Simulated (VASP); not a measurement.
# TeRh (P6_3/mmc) in VASP: a series of runs

Runs on TeRh. Level: LDA. Tasks: single point.

Program: VASP 6.6.1. These are calculated values, not measurements. Logs are shortened: lines on timing, memory, paths and dates and some standing lists are left out, and cuts for length are marked.

## Step 1: The cell of the first run

It takes space group P6_3/mmc (No. 194, hexagonal). Conventional cell: a = 3.990 Å, b = 3.990 Å, c = 5.660 Å, α = 90.00°, β = 90.00°, γ = 120.00°. Te (site symmetry -6m2) has 6 Rh at 2.70 Å and 6 Te at 3.65 Å within 3.7 Å. Within 3.6 Å of Rh (site symmetry -3m) lie 6 Te at 2.70 Å and 2 Rh at 2.83 Å.

## Step 2: Single point, LDA

Input file INCAR:

```
SYSTEM = TeRh
  PREC = Accurate
  ENCUT = 500
  EDIFF = 1E-6
  ISMEAR = 0
  SIGMA = 0.1
  LREAL = .FALSE.
  LASPH = .TRUE.
  NELM = 120
  ALGO = Normal
  ISIF = 2
  LWAVE = .FALSE.
  LCHARG = .FALSE.
  NBANDS = 29
  GGA_COMPAT = .FALSE.
```

Input file KPOINTS:

```
regular mesh
0
G
  7 7 4
  0 0 0
```

Input file POSCAR:

```
TeRh
1.0
    3.9900000000      0.0000000000      0.0000000000
   -1.9950000000      3.4554413611      0.0000000000
    0.0000000000      0.0000000000      5.6600000000
Te Rh
2 2
Direct
    0.3333333333      0.6666666667      0.2500000000
    0.6666666667      0.3333333333      0.7500000000
    0.0000000000      0.0000000000      0.0000000000
    0.0000000000      0.0000000000      0.5000000000
```

Potentials or basis: VASP PAW LDA potentials, release 64 (Te, Rh_pv).

Run with:

```sh
$ cat potpaw_LDA.64/Te/POTCAR potpaw_LDA.64/Rh_pv/POTCAR > POTCAR
$ mpirun -np 1 vasp_std > vasp.out
```

OUTCAR:

```text
SYSTEM = TeRh
   PREC = Accurate
   ENCUT = 500
   EDIFF = 1E-6
   ISMEAR = 0
   LREAL = .FALSE.
   LASPH = .TRUE.
   NELM = 120
   ISIF = 2

 ion  position               nearest neighbor table
   1  0.333  0.667  0.250-   3 2.70   4 2.70   3 2.70   4 2.70   3 2.70   4 2.70   2 3.65   2 3.65
                             2 3.65   2 3.65   2 3.65   2 3.65
   2  0.667  0.333  0.750-   3 2.70   4 2.70   3 2.70   4 2.70   3 2.70   4 2.70   1 3.65   1 3.65
                             1 3.65   1 3.65   1 3.65   1 3.65
   3  0.000  0.000  0.000-   1 2.70   2 2.70   2 2.70   1 2.70   2 2.70   1 2.70   4 2.83   4 2.83

   4  0.000  0.000  0.500-   1 2.70   2 2.70   2 2.70   1 2.70   2 2.70   1 2.70   3 2.83   3 2.83

  LATTYP: Found a hexagonal cell.
 ALAT       =     3.9900000000
 C/A-ratio  =     1.4185463659

  Lattice vectors:

 A1 = (   3.9900000000,   0.0000000000,   0.0000000000)
 A2 = (  -1.9950000000,   3.4554413611,   0.0000000000)
 A3 = (   0.0000000000,   0.0000000000,   5.6600000000)

Analysis of symmetry for initial positions (statically):
=====================================================================
 Subroutine PRICEL returns:
 Original cell was already a primitive cell.

 Routine SETGRP: Setting up the symmetry group for a
 hexagonal supercell.

 Subroutine GETGRP returns: Found 24 space group operations
 (whereof 12 operations were pure point group operations)
 out of a pool of 24 trial point group operations.

The static configuration has the point symmetry D_3d.
 The point group associated with its full space group is D_6h.

Analysis of symmetry for dynamics (positions and initial velocities):
=====================================================================
 Subroutine PRICEL returns:
 Original cell was already a primitive cell.

 Routine SETGRP: Setting up the symmetry group for a
 hexagonal supercell.

 Subroutine GETGRP returns: Found 24 space group operations
 (whereof 12 operations were pure point group operations)
 out of a pool of 24 trial point group operations.

The dynamic configuration has the point symmetry D_3d.
 The point group associated with its full space group is D_6h.

 Subroutine INISYM returns: Found 24 space group operations
 (whereof 12 operations are pure point group operations),
 and found     1 'primitive' translations

----------------------------------------------------------------------------------------

                                     Primitive cell

  volume of cell :      78.0356

  direct lattice vectors                    reciprocal lattice vectors
     3.990000000  0.000000000  0.000000000     0.250626566  0.144699316  0.000000000
    -1.995000000  3.455441361  0.000000000     0.000000000  0.289398631  0.000000000
     0.000000000  0.000000000  5.660000000     0.000000000  0.000000000  0.176678445

  length of vectors
     3.990000000  3.990000000  5.660000000     0.289398631  0.289398631  0.176678445

  position of ions in fractional coordinates (direct lattice)
     0.333333333  0.666666667  0.250000000
     0.666666667  0.333333333  0.750000000
     0.000000000  0.000000000  0.000000000
     0.000000000  0.000000000  0.500000000

  ion indices of the primitive-cell ions
   primitive index   ion index
                 1           1
                 2           2
                 3           3
                 4           4

----------------------------------------------------------------------------------------

 KPOINTS: regular mesh

Automatic generation of k-mesh.
 Grid dimensions read from file:
 generate k-points for:    7    7    4

 Generating k-lattice:

  Cartesian coordinates                     Fractional coordinates (reciprocal lattice)
     0.035803795  0.020671331  0.000000000     0.142857143 -0.000000000  0.000000000
     0.000000000  0.041342662  0.000000000     0.000000000  0.142857143  0.000000000
     0.000000000  0.000000000  0.044169611     0.000000000  0.000000000  0.250000000

  Length of vectors
     0.041342662  0.041342662  0.044169611

  Shift w.r.t. Gamma in fractional coordinates (k-lattice)
     0.000000000  0.000000000  0.000000000

 Subroutine IBZKPT returns following result:
 ===========================================

 Found     24 irreducible k-points:

 Following reciprocal coordinates:
            Coordinates               Weight
  0.000000  0.000000  0.000000      1.000000
  0.142857 -0.000000  0.000000      6.000000
  0.285714 -0.000000  0.000000      6.000000
  0.428571  0.000000  0.000000      6.000000
  0.142857  0.142857  0.000000      6.000000
  0.285714  0.142857  0.000000     12.000000
[... 16 lines left out ...]
  0.428571  0.142857  0.500000      6.000000
  0.285714  0.285714  0.500000      6.000000
   k-points           NKPTS =     24   k-points in BZ     NKDIM =     24   number of bands    NBANDS=     29
   number of dos      NEDOS =    301   number of ions     NIONS =      4
   total plane-waves  NPLWV =  37800
   dimension x,y,z NGX =    30 NGY =   30 NGZ =   42
   dimension x,y,z NGXF=    60 NGYF=   60 NGZF=   84
   ions per type =               2   2
   NGX,Y,Z   is equivalent  to a cutoff of  12.50, 12.50, 12.34 a.u.
   NGXF,Y,Z  is equivalent  to a cutoff of  25.00, 25.00, 24.67 a.u.
 SYSTEM =  TeRh
   PREC   = accura    normal or accurate (medium, high low for compatibility)
   ISTART =      0    job   : 0-new  1-cont  2-samecut
   ICHARG =      2    charge: 1-file 2-atom 10-const
   ISPIN  =      1    spin polarized calculation?
   LNONCOLLINEAR =      F non collinear calculations
   LSORBIT =      F    spin-orbit coupling
   LASPH  =      T    aspherical Exc in radial PAW
   ENCUT  =  500.0 eV  36.75 Ry    6.06 a.u.   7.27  7.27 10.32*2*pi/ulx,y,z
   NELM   =    120;   NELMIN=  2; NELMDL= -5     # of ELM steps
   EDIFF  = 0.1E-05   stopping-criterion for ELM
   LREAL  =      F    real-space projection
   EDIFFG = 0.1E-04   stopping-criterion for IOM
   NSW    =      0    number of steps for IOM
   IBRION =     -1    ionic relax: 0-MD 1-quasi-New 2-CG
   NFREE  =      0    steps in history (QN), initial steepest desc. (CG)
   ISIF   =      2    stress and relaxation
   ISYM   =      2    0-nonsym 1-usesym 2-fastsym
   POTIM  = 0.5000    time-step for ionic-motion
   TEBEG  =    0.0;   TEEND  =   0.0 temperature during run
   PSTRESS=    0.0 pullay stress
   NELECT =      42.0000    total number of electrons
   NUPDOWN=      -1.0000    fix difference up-down
   EMIN   =  10.00;   EMAX   =-10.00  energy-range for DOS
   EFERMI =   0.00;   METHOD = LEGACY
   ISMEAR =     0;   SIGMA  =   0.10  broadening in eV -4-tet -1-fermi 0-gaus
   EFERMI_NEDOS =   21; number of points for ismear=-14 and -15
   IALGO  =     38    algorithm
   IMIX   =      4    mixing-type and parameters
     AMIX     =   0.40;   BMIX     =  1.00
     AMIX_MAG =   1.60;   BMIX_MAG =  1.00
  volume/ion in A,a.u.               =      19.51       131.65
  Fermi-wavevector in a.u.,A,eV,Ry     =   1.331661  2.516474 24.127493  1.773321
  Thomas-Fermi vector in A             =   2.460655
   LORBIT       =      0    0 simple, 1 ext, 2 COOP (PROOUT), +10 PAW based schemes
   GGA     = CA    functional components
   LHFCALC =     F    Hartree Fock is set to
   AEXX    =    0.0000 exact exchange contribution
   IVDW    =     0    specifies the selected vdW correction
   LEPSILON=     F    determine dielectric tensor
   LRPA    =     F    only Hartree local field effects (RPA)
 non-spin polarized calculation
 Gauss-broadening in eV      SIGMA  =   0.10
  energy-cutoff  :      500.00
  volume of cell :       78.04
 maximum number of plane-waves:      2001
 NGX is ok and might be reduce to    30

 number of electron      42.0000023 magnetization

 Free energy of the ion-electron system (eV)
  ---------------------------------------------------
  ext. energy  EPLUGINS =         0.00000000
  ---------------------------------------------------
  free energy    TOTEN  =       -26.31450147 eV

  energy without entropy =      -26.30319432  energy(sigma->0) =      -26.30884789

 E-fermi :  10.4493     XC(G=0): -11.9125

 val. band max:       10.4156909902   @ k =   0.1429  -0.0000   0.2500
 cond. band min:      10.4850589532   @ k =   0.2857  -0.0000   0.0000
 fundamental gap:      0.0693679630
 Fermi energy:        10.4493005803

 k-point     1 :       0.0000    0.0000    0.0000
  band No.  band energies     occupation
      1     -35.8196      2.00000
      2     -35.6332      2.00000
      3     -35.6332      2.00000
      4     -35.6076      2.00000
      5     -35.6076      2.00000
      6     -35.5703      2.00000
[... 21 lines left out ...]
     28      15.8539      0.00000
     29      19.2751      0.00000

 k-point     2 :       0.1429   -0.0000    0.0000
  band No.  band energies     occupation
      1     -35.8192      2.00000
      2     -35.6350      2.00000
      3     -35.6337      2.00000
      4     -35.6090      2.00000
      5     -35.6078      2.00000
      6     -35.5701      2.00000
[... 21 lines left out ...]
     28      16.9526      0.00000
     29      17.4360      0.00000

 k-point     3 :       0.2857   -0.0000    0.0000
  band No.  band energies     occupation
      1     -35.8182      2.00000
      2     -35.6391      2.00000
      3     -35.6348      2.00000
      4     -35.6120      2.00000
      5     -35.6083      2.00000
      6     -35.5696      2.00000
[... 21 lines left out ...]
     28      16.6308      0.00000
     29      17.6166      0.00000

 k-point     4 :       0.4286    0.0000    0.0000
  band No.  band energies     occupation
      1     -35.8173      2.00000
      2     -35.6424      2.00000
      3     -35.6357      2.00000
      4     -35.6144      2.00000
      5     -35.6087      2.00000
      6     -35.5693      2.00000
[... 597 lines left out ...]
     28      17.3779      0.00000
     29      18.4338      0.00000

 k-point    23 :       0.4286    0.1429    0.5000
  band No.  band energies     occupation
      1     -35.6941      2.00000
      2     -35.6941      2.00000
      3     -35.6283      2.00000
      4     -35.6283      2.00000
      5     -35.6233      2.00000
      6     -35.6233      2.00000
[... 21 lines left out ...]
     28      17.4463      0.00000
     29      18.7322      0.00000

 k-point    24 :       0.2857    0.2857    0.5000
  band No.  band energies     occupation
      1     -35.6940      2.00000
      2     -35.6940      2.00000
      3     -35.6271      2.00000
      4     -35.6271      2.00000
      5     -35.6249      2.00000
      6     -35.6249      2.00000
[... 21 lines left out ...]
     28      16.7901      0.00000
     29      18.8106      0.00000

------------------------ aborting loop because EDIFF is reached ----------------------------------------

  FORCE on cell =-STRESS in cart. coord.  units (eV):
  Direction    XX          YY          ZZ          XY          YZ          ZX
  --------------------------------------------------------------------------------------
  -------------------------------------------------------------------------------------
  Total       -1.2624802     -1.2624802     -1.8640128      0.0000000      0.0000000     -0.0000000
  in kB      -25.9204354    -25.9204354    -38.2707192      0.0000000      0.0000000     -0.0000000
  external PRESSURE =     -30.0371966 kB  Pullay stress =       0.0000000 kB

 VOLUME and BASIS-vectors are now :
 -----------------------------------------------------------------------------
  energy-cutoff  :      500.00
  volume of cell :       78.04
      direct lattice vectors                 reciprocal lattice vectors
     3.990000000  0.000000000  0.000000000     0.250626566  0.144699316  0.000000000
    -1.995000000  3.455441361  0.000000000     0.000000000  0.289398631  0.000000000
     0.000000000  0.000000000  5.660000000     0.000000000  0.000000000  0.176678445

 POSITION                                       TOTAL-FORCE (eV/Angst)
 -----------------------------------------------------------------------------------
     -0.00000      2.30363      1.41500         0.000000     -0.000000      0.000000
      1.99500      1.15181      4.24500        -0.000000     -0.000000      0.000000
      0.00000      0.00000      0.00000        -0.000000      0.000000      0.000000
      0.00000      0.00000      2.83000        -0.000000      0.000000      0.000000
 -----------------------------------------------------------------------------------
    total drift:                               -0.000000      0.000000      0.000000

  FREE ENERGIE OF THE ION-ELECTRON SYSTEM (eV)
  ---------------------------------------------------
  free  energy   TOTEN  =       -26.3145014674 eV

  energy  without entropy=      -26.3031943210  energy(sigma->0) =      -26.30884789
```

Run time: 33 s. Hardware: 1 thread of Intel Xeon 8481C, shared host; peak memory 0.18 GiB.

What came out:

| Item | Value |
| --- | --- |
| Free energy | -26.3145 eV |
| Pressure | -3.0 GPa |
| Band gap on the k mesh | zero (bands 21 and 22 overlap by 2.56 eV) |

Stress tensor (GPa, compression positive):
```
-2.59  0.00  0.00
 0.00 -2.59  0.00
 0.00  0.00 -3.83
```

Levels at points of the mesh, in eV from the Fermi level:
```tsv
k point	band 17	band 18	band 19	band 20	band 21	band 22	band 23	band 24	band 25	band 26
(0.00, 0.00, 0.00)	-1.35	-1.35	-1.03	-1.03	0.36	0.90	2.48	3.05	3.05	4.52
(0.00, 0.00, 0.50)	-2.52	-2.52	-1.40	-1.40	1.67	1.67	1.67	1.67	4.92	4.92
```

Caveat: the cell stands under tension; spin-orbit coupling is left out, which moves the levels of the heavy elements.

## Step 3: Single point, LDA

Input file INCAR:

```
PREC     = Accurate       # precision mode
ENCUT    = 500            # plane-wave cutoff, eV
EDIFF    = 1E-6           # SCF threshold, eV
ISMEAR   = 0              # smearing method
SIGMA    = 0.1            # smearing width, eV
LREAL    = False          # projectors in reciprocal space
LASPH    = True           # aspherical terms in the spheres
NELM     = 120            # most SCF steps
ALGO     = Normal         # electronic algorithm
ISIF     = 2              # what is computed and relaxed
LWAVE    = False          # write WAVECAR
LCHARG   = True           # write CHGCAR
LELF     = True           # ELF
LVHAR    = True         
NBANDS   = 29             # bands
GGA_COMPAT= False
```

Input file KPOINTS:

```
Automatic mesh
0
Gamma
  7 7 4
```

POSCAR is that of step 2.

Potentials or basis: VASP PAW LDA potentials, release 64 (Te, Rh_pv).

Run with:

```sh
$ cat potpaw_LDA.64/Te/POTCAR potpaw_LDA.64/Rh_pv/POTCAR > POTCAR
$ mpirun -np 1 vasp_std > vasp.out
```

It took 33 s on 1 thread of Intel Xeon 8481C, shared host; peak memory 0.18 GiB.

The run converged. Its results:

```yaml
Free_energy: -26.3145 eV
Pressure: -3.0 GPa
Band_gap_on_the_k_mesh: zero (bands 21 and 22 overlap by 2.56 eV)
```

Stress tensor (GPa, compression positive):
```
-2.59  0.00  0.00
 0.00 -2.59  0.00
 0.00  0.00 -3.83
```

Levels at points of the mesh, in eV from the Fermi level:
| k point | band 18 | band 19 | band 20 | band 21 | band 22 | band 23 | band 24 | band 25 |
| --- | --- | --- | --- | --- | --- | --- | --- | --- |
| (0.00, 0.00, 0.00) | -1.35 | -1.03 | -1.03 | 0.36 | 0.90 | 2.48 | 3.05 | 3.05 |
| (0.00, 0.00, 0.50) | -2.52 | -1.40 | -1.40 | 1.67 | 1.67 | 1.67 | 1.67 | 4.92 |

Caveat: the cell stands under tension; spin-orbit coupling is left out, which moves the levels of the heavy elements.

The gap in the log of VASP goes by the Fermi energy; the results here count the filled bands.